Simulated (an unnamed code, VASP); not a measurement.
# One calculation of Si2BIr6, two programs

File INCAR:

```
SYSTEM = Si2BIr6
ALGO = Normal
EDIFF = 1E-6
ENCUT = 520
GGA = PE
ISIF = 2
ISMEAR = 0
LASPH = .TRUE.
LCHARG = .FALSE.
LREAL = .FALSE.
LWAVE = .FALSE.
NBANDS = 42
NELM = 80
PREC = Accurate
SIGMA = 0.2836
```

KPOINTS

```
k-points
0
G
  6 6 11
  0 0 0
```

POSCAR

```
Si2BIr6
1.0
    6.5768210000      0.0000000000      0.0000000000
   -3.2884100000      5.6956990000      0.0000000000
    0.0000000000      0.0000000000      3.1187380000
B Si Ir
1 2 6
Direct
    0.0000000000      0.0000000000      0.5000000000
    0.3333000000      0.6667000000      0.0000000000
    0.6667000000      0.3333000000      0.0000000000
    0.6080000000      0.0000000000      0.5000000000
    0.3920000000      0.3920000000      0.5000000000
    0.0000000000      0.6080000000      0.5000000000
    0.2470000000      0.0000000000      0.0000000000
    0.7530000000      0.7530000000      0.0000000000
    0.0000000000      0.2470000000      0.0000000000
```

Input for the unnamed code:

```yaml
crystal:
  lattice:
    - [6.576821, 0.0, 0.0]
    - [-3.28841, 5.695699, 0.0]
    - [0.0, 0.0, 3.118738]
  atoms:
    - { symbol: B, position: [0.0, 0.0, 0.5] }
    - { symbol: Si, position: [0.3333, 0.6667, 0.0] }
    - { symbol: Si, position: [0.6667, 0.3333, 0.0] }
    - { symbol: Ir, position: [0.608, 0.0, 0.5] }
    - { symbol: Ir, position: [0.392, 0.392, 0.5] }
    - { symbol: Ir, position: [0.0, 0.608, 0.5] }
    - { symbol: Ir, position: [0.247, 0.0, 0.0] }
    - { symbol: Ir, position: [0.753, 0.753, 0.0] }
    - { symbol: Ir, position: [0.0, 0.247, 0.0] }
  symmetry: { tolerance: 0.0003 }
kpoints:
  mp_grid: { grid: [6, 6, 11], shift: [0, 0, 0] }
magnetization:
  spin_polarized: false
scf:
  occupations: { method: gaussian, width: 0.2836 }
  lower_state_search: "off"
  max_iter: 200
hamiltonian:
  pseudopotentials: { kind: paw }
  xc: pbe
basis:
  ecutwfc: 420
  fft_grid_basis: typed
output:
  forces: true
  stress: true
  eigenvalues: true
  bader: true
  populations: true
  elf: true
  write_potential: true
  volumetric_format: npy
  dos:
    e_range: [-12, 8]
    de: 0.05
    projected: { site_lists: { B: [B], Ir: [Ir], Si: [Si] } }
checkpoint:
  read: saved_state
```

Alike in both runs: task single point; functional PBE; k mesh 6 × 6 × 11; occupations gaussian, width 0.2836 eV; no spin polarisation.

```csv
,VASP,unnamed code
version,VASP 6.6.1,unnamed code
potentials or method,"VASP PAW PBE potentials, release 64 (B, Si, Ir)",PAW plane waves
plane-wave cutoff (eV),520,420
valence electrons in the cell,65,113
```

The unnamed code gave:

```
pressure (GPa)                                                : 7.3
traceless stress, the component that is largest in VASP (GPa) : -1.85
rms of the force components (eV/Å)                            : 0.279
```

What did VASP give for the same quantities?

Pressure (GPa): 8.0; traceless stress, the component that is largest in VASP (GPa): -1.87; rms of the force components (eV/Å): 0.281.

Atom by atom the forces differ by 0.010 eV/Å (rms over components). The functional is the same, so the differences come from potentials, cutoffs and numerics. VASP's potentials hold 65 valence electrons a cell and the unnamed code's 113, so a difference there can come from the potentials and not from the codes. The unnamed code's warnings: structure snapped to symmetry.

Spin-orbit coupling is off throughout.
